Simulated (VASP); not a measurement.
# FeCo (Wairauite) (Pm-3m) in VASP: notebook, part 2 of 2

VASP 6.6.1. Earlier steps stand in the parts before.

**4. Single point, PBE (volume scaled by 1.040)**

The input, INCAR:

```
SYSTEM = FeCo
ALGO = Normal
EDIFF = 1E-6
ENCUT = 600
GGA = PE
GGA_COMPAT = .FALSE.
ISIF = 2
ISMEAR = 0
LASPH = .TRUE.
LCHARG = .FALSE.
LREAL = .FALSE.
LWAVE = .FALSE.
NBANDS = 16
NELM = 120
PREC = Accurate
SIGMA = 0.05
```

The input, KPOINTS:

```
k-points
0
G
  16 16 16
  0 0 0
```

The input, POSCAR:

```
FeCo
1.0
    2.7968289155      0.0000000000      0.0000000000
    0.0000000000      2.7968289155      0.0000000000
    0.0000000000      0.0000000000      2.7968289155
Fe Co
1 1
Direct
    0.5000000000      0.5000000000      0.5000000000
    0.0000000000      0.0000000000      0.0000000000
```

Potentials or basis: VASP PAW PBE potentials, release 64 (Fe, Co).

Started as:

```
$ cat potpaw_PBE.64/Fe/POTCAR potpaw_PBE.64/Co/POTCAR > POTCAR
$ mpirun -np 1 vasp_std > vasp.out
```

OUTCAR:

```text
SYSTEM = FeCo
   EDIFF = 1E-6
   ENCUT = 600
   GGA = PE
   ISIF = 2
   ISMEAR = 0
   LASPH = .TRUE.
   LREAL = .FALSE.
   NELM = 120
   PREC = Accurate

 ion  position               nearest neighbor table
   1  0.500  0.500  0.500-   2 2.42   2 2.42   2 2.42   2 2.42   2 2.42   2 2.42   2 2.42   2 2.42

   2  0.000  0.000  0.000-   1 2.42   1 2.42   1 2.42   1 2.42   1 2.42   1 2.42   1 2.42   1 2.42

  LATTYP: Found a simple cubic cell.
 ALAT       =     2.7968289155

  Lattice vectors:

 A1 = (   2.7968289155,   0.0000000000,   0.0000000000)
 A2 = (   0.0000000000,   2.7968289155,   0.0000000000)
 A3 = (   0.0000000000,   0.0000000000,   2.7968289155)

Analysis of symmetry for initial positions (statically):
=====================================================================
 Subroutine PRICEL returns:
 Original cell was already a primitive cell.

 Routine SETGRP: Setting up the symmetry group for a
 simple cubic supercell.

 Subroutine GETGRP returns: Found 48 space group operations
 (whereof 48 operations were pure point group operations)
 out of a pool of 48 trial point group operations.

The static configuration has the point symmetry O_h .

Analysis of symmetry for dynamics (positions and initial velocities):
=====================================================================
 Subroutine PRICEL returns:
 Original cell was already a primitive cell.

 Routine SETGRP: Setting up the symmetry group for a
 simple cubic supercell.

 Subroutine GETGRP returns: Found 48 space group operations
 (whereof 48 operations were pure point group operations)
 out of a pool of 48 trial point group operations.

The dynamic configuration has the point symmetry O_h .

 Subroutine INISYM returns: Found 48 space group operations
 (whereof 48 operations are pure point group operations),
 and found     1 'primitive' translations

----------------------------------------------------------------------------------------

                                     Primitive cell

[... 111 lines left out ...]
  volume/ion in A,a.u.               =      10.94        73.82
  Fermi-wavevector in a.u.,A,eV,Ry     =   1.505076  2.844182 30.820668  2.265255
  Thomas-Fermi vector in A             =   2.615973
   LORBIT       =      0    0 simple, 1 ext, 2 COOP (PROOUT), +10 PAW based schemes
   GGA     = PE    functional components
   LHFCALC =     F    Hartree Fock is set to
   AEXX    =    0.0000 exact exchange contribution
   IVDW    =     0    specifies the selected vdW correction
   LEPSILON=     F    determine dielectric tensor
   LRPA    =     F    only Hartree local field effects (RPA)
 non-spin polarized calculation
 Gauss-broadening in eV      SIGMA  =   0.05
  energy-cutoff  :      600.00
  volume of cell :       21.88
 maximum number of plane-waves:       743
 NGX is ok and might be reduce to    24
   NGX = 11   NGY = 11   NGZ = 11

 number of electron      17.0000004 magnetization

 Free energy of the ion-electron system (eV)
  ---------------------------------------------------
  ext. energy  EPLUGINS =         0.00000000
  ---------------------------------------------------
  free energy    TOTEN  =       -14.29920145 eV

  energy without entropy =      -14.28842740  energy(sigma->0) =      -14.29381442

 E-fermi :   8.0851     XC(G=0): -13.3720

 val. band max:        8.0850995568   @ k =   0.5000   0.4375   0.1250
 cond. band min:       8.0866477292   @ k =   0.3750   0.3750   0.1875
 fundamental gap:      0.0015481724
 Fermi energy:         8.0851398715

 k-point     1 :       0.0000    0.0000    0.0000
  band No.  band energies     occupation
      1      -0.5509      2.00000
      2       3.8951      2.00000
      3       3.8951      2.00000
      4       6.3872      2.00000
      5       6.3872      2.00000
      6       6.3872      2.00000
[... 433 lines left out ...]
      3       5.7212      2.00000
      4       5.8294      2.00000
      5       6.3237      2.00000
      6       6.4146      2.00000
[... 8 lines left out ...]
     15      25.8186      0.00000
     16      26.1032      0.00000

 [... further k-points ...]

------------------------ aborting loop because EDIFF is reached ----------------------------------------

  FORCE on cell =-STRESS in cart. coord.  units (eV):
  Direction    XX          YY          ZZ          XY          YZ          ZX
  --------------------------------------------------------------------------------------
  -------------------------------------------------------------------------------------
  Total       -1.3219977     -1.3219977     -1.3219977     -0.0000000     -0.0000000     -0.0000000
  in kB      -96.8152057    -96.8152057    -96.8152057     -0.0000000     -0.0000000     -0.0000000
  external PRESSURE =     -96.8152057 kB  Pullay stress =       0.0000000 kB

 VOLUME and BASIS-vectors are now :
 -----------------------------------------------------------------------------
  energy-cutoff  :      600.00
  volume of cell :       21.88
      direct lattice vectors                 reciprocal lattice vectors
     2.796828915  0.000000000  0.000000000     0.357547791  0.000000000  0.000000000
     0.000000000  2.796828915  0.000000000     0.000000000  0.357547791  0.000000000
     0.000000000  0.000000000  2.796828915     0.000000000  0.000000000  0.357547791

 POSITION                                       TOTAL-FORCE (eV/Angst)
 -----------------------------------------------------------------------------------
      1.39841      1.39841      1.39841         0.000000      0.000000      0.000000
      0.00000      0.00000      0.00000         0.000000      0.000000      0.000000
 -----------------------------------------------------------------------------------
    total drift:                                0.000000      0.000000     -0.000000

  FREE ENERGIE OF THE ION-ELECTRON SYSTEM (eV)
  ---------------------------------------------------
  free  energy   TOTEN  =       -14.2992014462 eV

  energy  without entropy=      -14.2884273981  energy(sigma->0) =      -14.29381442
```

OSZICAR:

```text
N       E                     dE             d eps       ncg     rms          rms(c)
DAV:   1     0.820562769796E+02    0.82056E+02   -0.77723E+03  5408   0.148E+03
DAV:   2    -0.144390094003E+02   -0.96495E+02   -0.87208E+02  5296   0.245E+02
DAV:   3    -0.169638622831E+02   -0.25249E+01   -0.24050E+01  6288   0.547E+01
DAV:   4    -0.170022481910E+02   -0.38386E-01   -0.38341E-01  7480   0.520E+00
DAV:   5    -0.170025638532E+02   -0.31566E-03   -0.31562E-03  6376   0.462E-01    0.152E+01
DAV:   6    -0.167389067976E+02    0.26366E+00   -0.12602E+01  5560   0.823E+01    0.232E+01
DAV:   7    -0.182910175433E+02   -0.15521E+01   -0.10379E+01  6752   0.110E+02    0.228E+01
DAV:   8    -0.144149777470E+02    0.38760E+01   -0.21348E+00  7064   0.531E+01    0.463E+00
DAV:   9    -0.143068805912E+02    0.10810E+00   -0.22053E-01  7984   0.101E+01    0.886E-01
DAV:  10    -0.143028817309E+02    0.39989E-02   -0.17296E-02  7184   0.241E+00    0.819E-01
DAV:  11    -0.142992007349E+02    0.36810E-02   -0.20670E-03  8128   0.144E+00    0.158E-01
DAV:  12    -0.142992719144E+02   -0.71180E-04   -0.24904E-04  8272   0.449E-01    0.126E-01
DAV:  13    -0.142992059535E+02    0.65961E-04   -0.27334E-05  8184   0.176E-01    0.317E-02
DAV:  14    -0.142992011024E+02    0.48511E-05   -0.56810E-06  6776   0.820E-02    0.131E-02
DAV:  15    -0.142992014462E+02   -0.34388E-06   -0.11322E-06  2936   0.231E-02
   1 F= -.14299201E+02 E0= -.14293814E+02  d E =-.107740E-01
```

stdout:

```text
POSCAR found type information on POSCAR FeCo
 POSCAR found :  2 types and       2 ions
 scaLAPACK will be used
 LDA part: xc-table for (Slater+PW92), standard interpolation
 POSCAR, INCAR and KPOINTS ok, starting setup
 FFT: planning ... GRIDC
 FFT: planning ... GRID_SOFT
 FFT: planning ... GRID
 WAVECAR not read
 entering main loop
```

It took 94 s on 1 thread of Intel Xeon 8259CL, shared host; peak memory 0.2 GiB.

Results:

* Free energy: -14.2992 eV
* Pressure: -9.7 GPa

Caveat: the cell differs from its parent crystal (volume scaled by 1.040); the run has no spin polarisation.

**5. Single point, PBE**

This run uses another cell than the first one, of 11.66 Å³/atom, 1.109 times its volume.

The input, INCAR:

```
SYSTEM = FeCo
PREC     = Accurate       ! precision mode
ENCUT    = 600            ! plane-wave cutoff, eV
EDIFF    = 1E-6           ! SCF threshold, eV
ISMEAR   = 0              ! smearing method
SIGMA    = 0.05           ! smearing width, eV
LREAL    = .FALSE.        ! projectors in reciprocal space
LASPH    = .TRUE.         ! aspherical terms in the spheres
NELM     = 120            ! most SCF steps
ALGO     = Normal         ! electronic algorithm
ISIF     = 2              ! what is computed and relaxed
LWAVE    = .FALSE.        ! write WAVECAR
LCHARG   = .FALSE.        ! write CHGCAR
GGA      = PE             ! functional
NBANDS   = 16             ! bands
GGA_COMPAT= .FALSE.
```

The input, KPOINTS:

```
Automatic mesh
0
G
  16 16 16
  0 0 0
```

The input, POSCAR:

```
FeCo
1.0
    2.8570000000      0.0000000000      0.0000000000
    0.0000000000      2.8570000000      0.0000000000
    0.0000000000      0.0000000000      2.8570000000
Fe Co
1 1
Direct
    0.5000000000      0.5000000000      0.5000000000
    0.0000000000      0.0000000000      0.0000000000
```

Started as:

```
$ cat potpaw_PBE.64/Fe/POTCAR potpaw_PBE.64/Co/POTCAR > POTCAR
$ mpirun -np 1 vasp_std > vasp.out
```

It took 88 s on 1 thread of Intel Xeon 8259CL, shared host; peak memory 0.21 GiB.

Results (log left out):

| Property | Result |
| --- | --- |
| Free energy | -14.1587 eV |
| Pressure | -20.9 GPa |

Levels at points of the mesh, in eV from the Fermi level:
| k point | band 6 | band 7 | band 8 | band 9 | band 10 | band 11 |
| --- | --- | --- | --- | --- | --- | --- |
| (0.00, 0.00, 0.00) | -1.55 | -0.11 | -0.11 | 0.75 | 0.75 | 0.75 |
| (0.50, 0.00, 0.00) | -1.29 | -1.01 | -1.01 | -0.62 | -0.22 | 0.65 |
| (0.50, 0.50, 0.00) | -0.14 | -0.07 | 0.29 | 0.52 | 0.52 | 0.99 |
| (0.50, 0.50, 0.50) | -2.53 | -0.11 | -0.11 | 0.33 | 0.33 | 8.49 |

Caveat: the run has no spin polarisation. Spin polarisation is off, so any magnetic state and its effect on volume and gap are missing.

**6. The runs side by side**

| cell | gap on the mesh (eV) | pressure (GPa) |
| --- | --- | --- |
| a = 2.761 Å, 2 atoms | none | -0.8 |
| a = 2.779 Å, 2 atoms | none | -5.5 |
| a = 2.797 Å, 2 atoms | none | -9.7 |
| a = 2.857 Å, 2 atoms | none | -20.9 |

Alike in all rows: task single point; level PBE; potentials or basis VASP PAW PBE potentials, release 64 (Fe, Co); no spin polarisation; k mesh 16 × 16 × 16; cutoff (eV) 600; smearing gaussian 0.05 eV.

Caveats: the run has no spin polarisation.

Total energies depend on the potentials used, so only differences within one code and one set of settings carry meaning.
